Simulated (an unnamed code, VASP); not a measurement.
## One calculation of BiCl6, two programs

```
CELL_PARAMETERS angstrom
3.11571 1.79886 5.69098
-3.11571 1.79886 5.69098
0.00000 -3.59771 5.69098
ATOMIC_POSITIONS crystal
Bi 0.00000 0.00000 0.00000
Cl 0.37500 0.08000 0.78500
Cl 0.78500 0.37500 0.08000
Cl 0.08000 0.78500 0.37500
Cl 0.62500 0.92000 0.21500
Cl 0.21500 0.62500 0.92000
Cl 0.92000 0.21500 0.62500
```

Change from the starting cell: species swapped into the WCl6 type (R-3, No. 148).

Alike in both runs: task relaxation of cell and atoms; functional PBE; k mesh 3 × 3 × 3; occupations gaussian, width 0.1 eV; no spin polarisation.

```csv
,VASP,unnamed code
version,VASP 6.6.1,unnamed code
potentials or method,"VASP PAW PBE potentials, release 64 (Bi_d, Cl), cutoff 600 eV","scalar-relativistic, plane waves, PAW"
valence electrons in the cell,57,57
```

The unnamed code gave:

```
gap on the k mesh at the Fermi level, each at its own relaxed structure (eV) : none
relaxed volume (Å³/atom)                                                     : 36.47
relaxed cell length with the largest relative difference (Å)                 : 7.346
```

Q: Which values does VASP return?

A: gap on the k mesh at the Fermi level, each at its own relaxed structure (eV): none; relaxed volume (Å³/atom): 34.65; relaxed cell length with the largest relative difference (Å): 7.207.

A gap of «none» marks a metal or a gap that the smearing closes. One of these differences is far larger than is usual between the two programs; its cause wasn't traced.

The k mesh is coarse, so the values compare programs but aren't converged. Spin-orbit coupling is off throughout. Noted on VASP's run: the volume moved by over 15 %.

Cost of the runs:

- unnamed code: 23 s of wall time on 1 thread of an Intel Xeon at 2.8 GHz (Skylake/Cascade Lake), started by `dft run input.yaml --threads 1 --pin off --max-ram 2560MiB --backend cpu --events-out ev --progress --plain --runs-dir out`.

Each time is that of a single run on a shared host, so it is rough. The unnamed code's time covers its whole relaxation, of 8 steps. The unnamed code was a development build. These times show the scale of the cost.
